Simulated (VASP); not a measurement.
Runs of VASP 6.6.1 on CaO. The structure is that of space group Fm-3m (No. 225), or close to it. The cells are those of the table. 

| level | cell | smearing | gap on the mesh (eV) | pressure (GPa) |
| --- | --- | --- | --- | --- |
| PBE | a = 3.399 Å, angles 60.0°, 2 atoms | gaussian 0.1 eV | 3.64 | 2.1 |
| PBEsol | a = 3.399 Å, angles 60.0°, 2 atoms | methfessel-paxton 0.1 eV | 3.54 | -2.3 |
| PBE | a = 3.227 Å, angles 60.0°, 2 atoms | gaussian 0.01 eV | (a) | 27.0 |
| BLYP | a = 3.399 Å, angles 60.0°, 2 atoms | gaussian 0.1 eV | 3.73 | 4.9 |
| PBE | a = 3.399 Å, angles 60.0°, 2 atoms | gaussian 0.01 eV | 3.64 | 2.1 |
| revPBE | a = 3.399 Å, angles 60.0°, 2 atoms | gaussian 0.1 eV | 3.72 | 4.9 |
| PBEsol | a = 3.399 Å, angles 60.0°, 2 atoms | gaussian 0.1 eV | 3.54 | -2.3 |

Alike in all rows: task single point; potentials or basis VASP PAW PBE potentials, release 64 (Ca_sv, O); no spin polarisation; k mesh 8 × 8 × 8; cutoff (eV) 600.

**Question.** Estimate the missing entries.

**Answer.** (a) 3.53.

Caveats: the PAW data sets were made with another functional, which shifts forces and pressure a little (at least some runs); the cell stands under pressure (at least some runs).

A k mesh can miss the band edges.

Wall time of the runs with 2 atoms in the input: PBEsol single point (2 runs), 15 to 16 s each; PBE single point (2 runs), 15 to 16 s each; revPBE single point, 16 s; BLYP single point, 21 s. They ran on one MPI rank of Intel Xeon Platinum 8259CL (Skylake/Cascade Lake). The times give a sense of scale, and aren't a controlled comparison. The hosts were shared, so the times are rough.
